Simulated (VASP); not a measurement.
Pt: elastic constants with PBE

The system is Pt.

```
Pt
1.0
     0.00000    1.96953    1.96953
     1.96953    0.00000    1.96953
     1.96953    1.96953    0.00000
Pt
1
Direct
  0.00000 0.00000 0.00000
```

```
Program                   : VASP 6.6.1
Task                      : elastic constants
Functional                : PBE
Potentials or basis       : VASP PAW PBE potentials, release 64 (Pt)
Cutoff                    : 600 eV
k mesh                    : 20 × 20 × 20
Occupations               : fermi-dirac, width 0.15 eV
Spin                      : no spin polarisation
Dipole correction         : no
Ions in elastic constants : relaxed
Further INCAR settings    : ALGO = Normal; EDIFF = 1e-08; NBANDS = 11; IBRION = 6; POTIM = 0.015; NSW = 1; ISIF = 3
```

The elastic constants C11, C12, C44 are 349, 248, 92 GPa. The voigt bulk modulus is 281 GPa.

Elastic tensor in Voigt notation (GPa, in the Cartesian axes of the cell as first typed):
```
349 248 248   0   0   0
248 349 248   0   0   0
248 248 349   0   0   0
  0   0   0  92   0   0
  0   0   0   0  92   0
  0   0   0   0   0  92
```

Clamped-ion elastic tensor (GPa):
```
349 248 248   0   0   0
248 349 248   0   0   0
248 248 349   0   0   0
  0   0   0  92   0   0
  0   0   0   0  92   0
  0   0   0   0   0  92
```

Run time: 27 min on 1 thread of Intel(R) Xeon(R) Platinum 8259CL CPU @ 2.50GHz (Skylake/Cascade Lake) (shared host), peak memory 0.82 GiB.

Pressure term: the cell is under a pressure of 6.6 GPa, the mean of the first three numbers on the first "in kB" line of OUTCAR. By the convention of its IBRION = 6 tables, VASP leaves the pressure out of the nine constants of the upper-left block (C11, C12, …, C33). The slopes of stress against strain, which give the moduli and decide stability, include it. So 6.6 GPa was added to those nine, and the others, such as C44, are unchanged. That makes C11 349 GPa in place of 342, and the Voigt bulk modulus 281 GPa in place of 275.

Caveat: the cell is under stress, which shifts elastic constants.
